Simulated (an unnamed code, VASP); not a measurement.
Cd3SeS2 in VASP and in the unnamed code

File INCAR:

```
PREC = Accurate
ENCUT = 600
EDIFF = 1E-7
ISMEAR = 0
SIGMA = 0.1
LREAL = F
LASPH = T
NELM = 80
ALGO = Normal
ISIF = 3
LWAVE = F
LCHARG = F
GGA = PE
IBRION = 2
NSW = 90
EDIFFG = -0.04
```

Contents of KPOINTS:

```
regular mesh
0
Gamma
  6 6 1
```

Contents of POSCAR:

```
Cd3SeS2
1.0
    4.1124282900      0.0000000000      0.0000000000
   -2.0562141500      3.5614673700      0.0000000000
    0.0000000000      0.0000000000     20.1374566600
Cd Se S
6 2 4
Direct
    0.3333333300      0.6666666700      0.0000000000
    0.3333333300      0.6666666700      0.3333333300
    0.3333333300      0.6666666700      0.6666666700
    0.6666666700      0.3333333300      0.1666666700
    0.6666666700      0.3333333300      0.5000000000
    0.6666666700      0.3333333300      0.8333333300
    0.3333333300      0.6666666700      0.1283333300
    0.6666666700      0.3333333300      0.9616666600
    0.3333333300      0.6666666700      0.4616666600
    0.3333333300      0.6666666700      0.7950000000
    0.6666666700      0.3333333300      0.2950000000
    0.6666666700      0.3333333300      0.6283333300
```

Input for the unnamed code:

```yaml
crystal:
  lattice:
    - [4.11242829, 0.0, 0.0]
    - [-2.05621415, 3.56146737, 0.0]
    - [0.0, 0.0, 20.13745666]
  atoms:
    - { symbol: Cd, position: [0.33333333, 0.66666667, 0.0] }
    - { symbol: Cd, position: [0.33333333, 0.66666667, 0.33333333] }
    - { symbol: Cd, position: [0.33333333, 0.66666667, 0.66666667] }
    - { symbol: Cd, position: [0.66666667, 0.33333333, 0.16666667] }
    - { symbol: Cd, position: [0.66666667, 0.33333333, 0.5] }
    - { symbol: Cd, position: [0.66666667, 0.33333333, 0.83333333] }
    - { symbol: Se, position: [0.33333333, 0.66666667, 0.12833333] }
    - { symbol: Se, position: [0.66666667, 0.33333333, 0.96166666] }
    - { symbol: S, position: [0.33333333, 0.66666667, 0.46166666] }
    - { symbol: S, position: [0.33333333, 0.66666667, 0.795] }
    - { symbol: S, position: [0.66666667, 0.33333333, 0.295] }
    - { symbol: S, position: [0.66666667, 0.33333333, 0.62833333] }
basis:
  ecutwfc: 420
kpoints:
  mp_grid: { grid: [6, 6, 1] }
hamiltonian:
  xc: pbe
scf:
  occupations: { method: gaussian, width: 0.1 }
  lower_state_search: "off"
output:
  forces: true
  stress: true
  eigenvalues: true
relax:
  adjacent_minimum: "off"
  f_tol: 0.04
  max_steps: 70
  cell: { stress_tol: 0.4 }
```

Alike in both runs: task relaxation of cell and atoms; functional PBE; k mesh 6 × 6 × 1; occupations gaussian, width 0.1 eV; no spin polarisation.

```csv
,VASP,unnamed code
version,VASP 6.6.1,unnamed code
potentials or method,"VASP PAW PBE potentials, release 64 (Cd, Se, S)","scalar-relativistic, plane waves, PAW"
plane-wave cutoff (eV),600,420
valence electrons in the cell,108,176
```

```tsv
	VASP	unnamed code	unnamed code less VASP
gap on the k mesh at the Fermi level, each at its own relaxed structure (eV)	0.62	0.65	+0.036
relaxed volume (Å³/atom)	27.41	27.24	-0.174
relaxed length of the cell vector where the two differ most in proportion (Å)	20.906	20.808	-0.0973
```

VASP's potentials hold 108 valence electrons a cell and the unnamed code's 176, so a difference there can come from the potentials and not from the codes.

Cost of the runs:

- unnamed code: 59 s of wall time on 1 thread of an Intel Xeon Gold 6455B (Sapphire Rapids), started by `dft run input.yaml --threads 1 --pin off --max-ram 2560MiB --backend cpu --events-out ev --progress --plain --runs-dir out`.

Each time is that of a single run on a host shared with other jobs, which can slow it. The unnamed code's time covers its whole relaxation, of 5 steps. The unnamed code was a development build.
